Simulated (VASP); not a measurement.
# Ag8O in VASP: notebook

The runs below take Ag8O through single point, with PBEsol.

Program: VASP 6.6.1. These are calculated values, not measurements. Logs are shortened: lines on timing, memory, paths and dates and some standing lists are left out, and cuts for length are marked.

## Step 1: The cell of the first run

The cell holds a slab with vacuum, 9 atoms: a = 2.871 Å, b = 2.871 Å, c = 35.342 Å, α = 90.00°, β = 90.00°, γ = 120.00°.

## Step 2: Single point, PBEsol

Contents of INCAR:

```
SYSTEM = Ag8O
PREC = Accurate
ENCUT = 520
EDIFF = 1E-6
ISMEAR = 0
SIGMA = 0.1
LREAL = .FALSE.
LASPH = .TRUE.
NELM = 80
ALGO = Normal
ISIF = 2
LWAVE = .FALSE.
LCHARG = .FALSE.
LDIPOL = .TRUE.
IDIPOL = 3
DIPOL = 0.5 0.5 0.504
GGA = PS
NBANDS = 57
```

Contents of KPOINTS:

```
Automatic mesh
0
G
  12 12 1
  0 0 0
```

Contents of POSCAR:

```
Ag8O
1.0
    2.8709531734      0.0000000000      0.0000000000
   -1.4354765867      2.4863183812      0.0000000000
    0.0000000000      0.0000000000     35.3416030474
Ag O
8 1
Direct
    0.3333333333      0.6666666667      0.2405097468
    0.0000000000      0.0000000000      0.3065654579
    0.6666666667      0.3333333333      0.3726211690
    0.0000000000      0.0000000000      0.4386768801
    0.3333333333      0.6666666667      0.5048286720
    0.0000000000      0.0000000000      0.5706672930
    0.6666666667      0.3333333333      0.6369058230
    0.0000000000      0.0000000000      0.7026422885
    0.0000000000      0.0000000000      0.7583373858
```

Potentials or basis: VASP PAW PBE potentials, release 64 (Ag, O).

Started as:

```console
$ cat potpaw_PBE.64/Ag/POTCAR potpaw_PBE.64/O/POTCAR > POTCAR
$ mpirun -np 1 vasp_std > vasp.out
```

OUTCAR:

```text
SYSTEM = Ag8O
   PREC = Accurate
   ENCUT = 520
   EDIFF = 1E-6
   ISMEAR = 0
   LREAL = .FALSE.
   LASPH = .TRUE.
   NELM = 80
   ISIF = 2
   GGA = PS

 ion  position               nearest neighbor table
   1  0.333  0.667  0.241-   2 2.86   2 2.86   2 2.86
   2  0.000  0.000  0.307-   1 2.86   3 2.86   1 2.86   3 2.86   3 2.86   1 2.86
   3  0.667  0.333  0.373-   2 2.86   4 2.86   2 2.86   4 2.86   2 2.86   4 2.86
   4  0.000  0.000  0.439-   3 2.86   3 2.86   3 2.86   5 2.87   5 2.87   5 2.87
   5  0.333  0.667  0.505-   6 2.86   6 2.86   6 2.86   4 2.87   4 2.87   4 2.87
   6  0.000  0.000  0.571-   5 2.86   5 2.86   5 2.86   7 2.87   7 2.87   7 2.87
   7  0.667  0.333  0.637-   8 2.85   8 2.85   8 2.85   6 2.87   6 2.87   6 2.87
   8  0.000  0.000  0.703-   9 1.97   7 2.85   7 2.85   7 2.85
   9  0.000  0.000  0.758-   8 1.97

  LATTYP: Found a hexagonal cell.
 ALAT       =     2.8709531734
 C/A-ratio  =    12.3100590337

  Lattice vectors:

 A1 = (   2.8709531734,   0.0000000000,   0.0000000000)
 A2 = (  -1.4354765867,   2.4863183812,   0.0000000000)
 A3 = (   0.0000000000,   0.0000000000,  35.3416030474)

Analysis of symmetry for initial positions (statically):
=====================================================================
 Subroutine PRICEL returns:
 Original cell was already a primitive cell.

 Routine SETGRP: Setting up the symmetry group for a
 hexagonal supercell.

 Subroutine GETGRP returns: Found  6 space group operations
 (whereof  6 operations were pure point group operations)
 out of a pool of 24 trial point group operations.

The static configuration has the point symmetry C_3v.

Analysis of symmetry for dynamics (positions and initial velocities):
=====================================================================
 Subroutine PRICEL returns:
 Original cell was already a primitive cell.

 Routine SETGRP: Setting up the symmetry group for a
 hexagonal supercell.

 Subroutine GETGRP returns: Found  6 space group operations
 (whereof  6 operations were pure point group operations)
 out of a pool of 24 trial point group operations.

The dynamic configuration has the point symmetry C_3v.

 Subroutine INISYM returns: Found  6 space group operations
 (whereof  6 operations are pure point group operations),
 and found     1 'primitive' translations

----------------------------------------------------------------------------------------

                                     Primitive cell

  volume of cell :     252.2720

  direct lattice vectors                    reciprocal lattice vectors
     2.870953173  0.000000000  0.000000000     0.348316374  0.201100552  0.000000000
    -1.435476587  2.486318381  0.000000000     0.000000000  0.402201105  0.000000000
     0.000000000  0.000000000 35.341603047     0.000000000  0.000000000  0.028295264

  length of vectors
     2.870953173  2.870953173 35.341603047     0.402201105  0.402201105  0.028295264

  position of ions in fractional coordinates (direct lattice)
     0.333333333  0.666666667  0.240509747
     0.000000000  0.000000000  0.306565458
     0.666666667  0.333333333  0.372621169
     0.000000000  0.000000000  0.438676880
     0.333333333  0.666666667  0.504828672
     0.000000000  0.000000000  0.570667293
     0.666666667  0.333333333  0.636905823
     0.000000000  0.000000000  0.702642289
     0.000000000  0.000000000  0.758337386

  ion indices of the primitive-cell ions
   primitive index   ion index
                 1           1
                 2           2
                 3           3
                 4           4
                 5           5
                 6           6
                 7           7
                 8           8
                 9           9

----------------------------------------------------------------------------------------

 KPOINTS: Automatic mesh

Automatic generation of k-mesh.
 Grid dimensions read from file:
 generate k-points for:   12   12    1

 Generating k-lattice:

  Cartesian coordinates                     Fractional coordinates (reciprocal lattice)
     0.029026365  0.016758379  0.000000000     0.083333333 -0.000000000  0.000000000
     0.000000000  0.033516759  0.000000000     0.000000000  0.083333333  0.000000000
     0.000000000  0.000000000  0.028295264     0.000000000  0.000000000  1.000000000

  Length of vectors
     0.033516759  0.033516759  0.028295264

  Shift w.r.t. Gamma in fractional coordinates (k-lattice)
     0.000000000  0.000000000  0.000000000

 Subroutine IBZKPT returns following result:
 ===========================================

 Found     19 irreducible k-points:

 Following reciprocal coordinates:
            Coordinates               Weight
  0.000000  0.000000  0.000000      1.000000
  0.083333 -0.000000  0.000000      6.000000
  0.166667 -0.000000  0.000000      6.000000
  0.250000 -0.000000  0.000000      6.000000
  0.333333 -0.000000  0.000000      6.000000
  0.416667  0.000000  0.000000      6.000000
[... 11 lines left out ...]
  0.333333  0.250000  0.000000     12.000000
  0.333333  0.333333  0.000000      2.000000
   k-points           NKPTS =     19   k-points in BZ     NKDIM =     19   number of bands    NBANDS=     57
   number of dos      NEDOS =    301   number of ions     NIONS =      9
   total plane-waves  NPLWV = 155520
   dimension x,y,z NGX =    24 NGY =   24 NGZ =  270
   dimension x,y,z NGXF=    48 NGYF=   48 NGZF=  540
   ions per type =               8   1
   NGX,Y,Z   is equivalent  to a cutoff of  13.90, 13.90, 12.70 a.u.
   NGXF,Y,Z  is equivalent  to a cutoff of  27.79, 27.79, 25.40 a.u.
 SYSTEM =  Ag8O
   PREC   = accura    normal or accurate (medium, high low for compatibility)
   ISTART =      0    job   : 0-new  1-cont  2-samecut
   ICHARG =      2    charge: 1-file 2-atom 10-const
   ISPIN  =      1    spin polarized calculation?
   LNONCOLLINEAR =      F non collinear calculations
   LSORBIT =      F    spin-orbit coupling
   LASPH  =      T    aspherical Exc in radial PAW
   ENCUT  =  520.0 eV  38.22 Ry    6.18 a.u.   5.34  5.34 65.71*2*pi/ulx,y,z
   NELM   =     80;   NELMIN=  2; NELMDL= -5     # of ELM steps
   EDIFF  = 0.1E-05   stopping-criterion for ELM
   LREAL  =      F    real-space projection
   EDIFFG = 0.1E-04   stopping-criterion for IOM
   NSW    =      0    number of steps for IOM
   IBRION =     -1    ionic relax: 0-MD 1-quasi-New 2-CG
   NFREE  =      0    steps in history (QN), initial steepest desc. (CG)
   ISIF   =      2    stress and relaxation
   ISYM   =      2    0-nonsym 1-usesym 2-fastsym
   POTIM  = 0.5000    time-step for ionic-motion
   TEBEG  =    0.0;   TEEND  =   0.0 temperature during run
   PSTRESS=    0.0 pullay stress
   NELECT =      94.0000    total number of electrons
   NUPDOWN=      -1.0000    fix difference up-down
   EMIN   =  10.00;   EMAX   =-10.00  energy-range for DOS
   EFERMI =   0.00;   METHOD = LEGACY
   ISMEAR =     0;   SIGMA  =   0.10  broadening in eV -4-tet -1-fermi 0-gaus
   EFERMI_NEDOS =   21; number of points for ismear=-14 and -15
   IALGO  =     38    algorithm
   IMIX   =      4    mixing-type and parameters
     AMIX     =   0.40;   BMIX     =  1.00
     AMIX_MAG =   1.60;   BMIX_MAG =  1.00
  volume/ion in A,a.u.               =      28.03       189.16
  Fermi-wavevector in a.u.,A,eV,Ry     =   1.178043  2.226178 18.881960  1.387785
  Thomas-Fermi vector in A             =   2.314379
   LORBIT       =      0    0 simple, 1 ext, 2 COOP (PROOUT), +10 PAW based schemes
   GGA     = PS    functional components
   LHFCALC =     F    Hartree Fock is set to
   AEXX    =    0.0000 exact exchange contribution
   IVDW    =     0    specifies the selected vdW correction
   LEPSILON=     F    determine dielectric tensor
   LRPA    =     F    only Hartree local field effects (RPA)
 non-spin polarized calculation
 Gauss-broadening in eV      SIGMA  =   0.10
  energy-cutoff  :      520.00
  volume of cell :      252.27
 maximum number of plane-waves:      6851
 NGX is ok and might be reduce to    24
   NGX = 11   NGY = 11   NGZ =131

 dipolmoment           0.000000      0.000000     -0.004569 electrons x Angstroem

 number of electron      93.9999983 magnetization

 dipolmoment           0.000000      0.000000      0.185387 electrons x Angstroem

 Free energy of the ion-electron system (eV)
  ---------------------------------------------------
  ext. energy  EPLUGINS =         0.00000000
  ---------------------------------------------------
  free energy    TOTEN  =       -28.74243704 eV

  energy without entropy =      -28.71025249  energy(sigma->0) =      -28.72634477

 E-fermi :   1.3972     XC(G=0):  -7.4984

 val. band max:        1.3895600735   @ k =   0.5000  -0.0000   0.0000
 cond. band min:       1.4143363263   @ k =   0.5000  -0.0000   0.0000
 fundamental gap:      0.0247762529
 Fermi energy:         1.3972168428

 k-point     1 :       0.0000    0.0000    0.0000
  band No.  band energies     occupation
      1     -15.2157      2.00000
      2      -6.4195      2.00000
      3      -6.0906      2.00000
      4      -5.6141      2.00000
      5      -5.1319      2.00000
      6      -5.0405      2.00000
[... 49 lines left out ...]
     56       7.3960      0.00000
     57       8.5087      0.00000

 k-point     2 :       0.0833   -0.0000    0.0000
  band No.  band energies     occupation
      1     -15.1748      2.00000
      2      -6.2267      2.00000
      3      -5.9038      2.00000
      4      -5.4349      2.00000
      5      -4.9668      2.00000
      6      -4.9167      2.00000
[... 49 lines left out ...]
     56       7.5582      0.00000
     57       8.6646      0.00000
[... 958 lines left out ...]
     56       7.2385      0.00000
     57       7.4888      0.00000

 k-point    19 :       0.3333    0.3333    0.0000
  band No.  band energies     occupation
      1     -14.4667      2.00000
      2      -4.4168      2.00000
      3      -4.4156      2.00000
      4      -4.3203      2.00000
      5      -4.2227      2.00000
      6      -4.2089      2.00000
[... 49 lines left out ...]
     56       6.6825      0.00000
     57       7.3391      0.00000

------------------------ aborting loop because EDIFF is reached ----------------------------------------

 vacuum level on the upper side and lower side of the slab       (xc-potential included)         2.091        -2.523

  FORCE on cell =-STRESS in cart. coord.  units (eV):
  Direction    XX          YY          ZZ          XY          YZ          ZX
  --------------------------------------------------------------------------------------
  -------------------------------------------------------------------------------------
  Total       -1.7826295     -1.7826295     -0.3948830      0.0000000      0.0000000      0.0000000
  in kB      -11.3214636    -11.3214636     -2.5078980      0.0000000      0.0000000      0.0000000
  external PRESSURE =      -8.3836084 kB  Pullay stress =       0.0000000 kB

 VOLUME and BASIS-vectors are now :
 -----------------------------------------------------------------------------
  energy-cutoff  :      520.00
  volume of cell :      252.27
      direct lattice vectors                 reciprocal lattice vectors
     2.870953173  0.000000000  0.000000000     0.348316374  0.201100552  0.000000000
    -1.435476587  2.486318381  0.000000000     0.000000000  0.402201105  0.000000000
     0.000000000  0.000000000 35.341603047     0.000000000  0.000000000  0.028295264

 POSITION                                       TOTAL-FORCE (eV/Angst)
 -----------------------------------------------------------------------------------
     -0.00000      1.65755      8.50000        -0.000000      0.000000      0.047074
      0.00000      0.00000     10.83451        -0.000000      0.000000      0.008497
      1.43548      0.82877     13.16903        -0.000000      0.000000     -0.024251
      0.00000      0.00000     15.50354         0.000000      0.000000     -0.025392
     -0.00000      1.65755     17.84145         0.000000     -0.000000      0.001944
      0.00000      0.00000     20.16830        -0.000000      0.000000      0.000056
      1.43548      0.82877     22.50927         0.000000      0.000000     -0.000279
      0.00000      0.00000     24.83250         0.000000      0.000000     -0.046242
      0.00000      0.00000     26.80086        -0.000000     -0.000000      0.038592
 -----------------------------------------------------------------------------------
    total drift:                               -0.000000     -0.000000     -0.000539

  FREE ENERGIE OF THE ION-ELECTRON SYSTEM (eV)
  ---------------------------------------------------
  free  energy   TOTEN  =       -28.7424370443 eV

  energy  without entropy=      -28.7102524865  energy(sigma->0) =      -28.72634477

 vacuum level on the upper side and lower side of the slab        10.447         5.745
```

Wall time 24 min (1 thread of Intel Xeon Platinum 8175M at 2.50GHz (Skylake/Cascade Lake), shared host); peak memory 0.51 GiB.

Results:

```yaml
Free_energy: -28.7424 eV
Largest_force: 0.047 eV/Å
Band_gap_on_the_k_mesh: zero (bands 47 and 48 overlap by 5.39 eV)
```

Forces on the atoms (eV/Å):
```
Ag   0.000  0.000  0.047
Ag   0.000  0.000  0.008
Ag   0.000  0.000 -0.024
Ag   0.000  0.000 -0.025
Ag   0.000  0.000  0.002
Ag   0.000  0.000  0.000
Ag   0.000  0.000  0.000
Ag   0.000  0.000 -0.046
O    0.000  0.000  0.039
```

Caveat: the PAW data sets were made with another functional, which shifts forces and pressure a little.

(Part 1 of 2 ends here.)

The gap in the log of VASP goes by the Fermi energy; the results here count the filled bands.